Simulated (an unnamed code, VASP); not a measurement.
**Two plane-wave programs on Te**

```
Te
1.0
     4.61727    0.00000    0.00000
    -2.30863    3.99867    0.00000
     0.00000    0.00000    5.73509
Te
3
Direct
  0.25177 0.00000 0.33333
  0.00000 0.25177 0.66667
  0.74823 0.74823 0.00000
```

Alike in both runs: task single point; functional revPBE; k mesh 7 × 7 × 5; occupations fermi-dirac, width 0.05 eV; no spin polarisation.

```csv
,VASP,unnamed code
version,VASP 6.6.1,unnamed code
potentials or method,"VASP PAW PBE potentials, release 64 (Te)","plane waves (420 eV) with PAW, scalar-relativistic"
plane-wave cutoff (eV),520,420
valence electrons in the cell,18,48
```

VASP gave:

| Item | Value |
| --- | --- |
| pressure (GPa) | 3.8 |
| traceless stress, the component that is largest in VASP (GPa) | 1.29 |

Problem. Which values does the unnamed code return?

Solution. Pressure (GPa): 3.7; traceless stress, the component that is largest in VASP (GPa): 1.28.

VASP's potentials were made for PBE, not for revPBE. VASP's potentials hold 18 valence electrons a cell and the unnamed code's 48, so a difference there can come from the potentials and not from the codes.

Neither program's run includes spin-orbit coupling.
